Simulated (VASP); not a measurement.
Write the native input for VASP 6.6.1 that does the following.

```
Task                   : single point
Functional             : PBE
Potentials or basis    : VASP PAW PBE potentials, release 64 (Mn_pv, S)
Cutoff                 : 500 eV
k mesh                 : 10 × 10 × 10
Occupations            : gaussian, width 0.05 eV
Spin                   : no spin polarisation
Dipole correction      : no
Further INCAR settings : ALGO = Normal; EDIFF = 1e-06; NBANDS = 16
```

The structure of MnS lies in POSCAR:

```
MnS
1.0
    0.0000000000      2.5200000000      2.5200000000
    2.5200000000      0.0000000000      2.5200000000
    2.5200000000      2.5200000000      0.0000000000
Mn S
1 1
Direct
    0.0000000000      0.0000000000      0.0000000000
    0.2500000000      0.2500000000      0.2500000000
```

The input as run:

INCAR

```
PREC = Accurate
ENCUT = 500
EDIFF = 1E-6
ISMEAR = 0
SIGMA = 0.05
LREAL = False
LASPH = True
NELM = 120
ALGO = Normal
ISIF = 2
LWAVE = False
LCHARG = True
GGA = PE
LELF = True
LVHAR = True
NBANDS = 16
GGA_COMPAT = False
```

KPOINTS

```
Automatic mesh
0
Gamma
  10 10 10
```

Potentials or basis: VASP PAW PBE potentials, release 64 (Mn_pv, S).

The run is started by

```sh
$ cat potpaw_PBE.64/Mn_pv/POTCAR potpaw_PBE.64/S/POTCAR > POTCAR
$ mpirun -np 1 vasp_std > vasp.out
```

Results of the run:

```json
{
  "Pressure": "-4.4 GPa",
  "Band gap on the k mesh": "zero (an odd number of electrons rules out a gap without spin polarisation)"
}
```

Caveat: the cell stands under tension; an odd number of electrons without spin polarisation forces a metal; a magnetic or distorted state may lie lower; the run has no spin polarisation; semilocal functionals often make such compounds metallic where correlation or magnetic order opens a gap, which also shifts bond lengths.

It took 38 s on 1 thread of Intel Xeon 8259CL, with other jobs on the host, peak memory 0.17 GiB.
